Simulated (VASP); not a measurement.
Here is a VASP 6.6.1 calculation.

File INCAR:

```
SYSTEM = Si
PREC = Accurate ; ENCUT = 500
EDIFF = 1E-6 ; ISMEAR = 0
SIGMA = 0.05 ; LREAL = .False.
LASPH = .True. ; NELM = 120
ALGO = Normal ; ISIF = 2
LWAVE = .False. ; LCHARG = .False.
GGA = CA ; NBANDS = 11
GGA_COMPAT = .False.
```

Contents of KPOINTS:

```
Automatic mesh
0
Gamma
  14 14 14
  0 0 0
```

The input POSCAR:

```
Si
1.0
    0.0000000000      2.7010130100      2.7010130100
    2.7010130100      0.0000000000      2.7010130100
    2.7010130100      2.7010130100      0.0000000000
Si
2
Direct
    0.5000000000      0.5000000000      0.5000000000
    0.7500000000      0.7500000000      0.7500000000
```

Potentials or basis: VASP PAW LDA potentials, release 64 (Si).

Launch:

```console
$ cat potpaw_LDA.64/Si/POTCAR > POTCAR
$ mpirun -np 1 vasp_std > vasp.out
```

Predict the pressure.

0.0 GPa.

What does it give for the band gap on the k mesh?

0.44 eV (least direct gap 2.53 eV).

A k mesh can miss the band edges.

The LDA single point behind this (2 atoms in its input) took 20 s (wall time) on one MPI rank of Intel Xeon 8481C. The host was shared, so the time is rough.
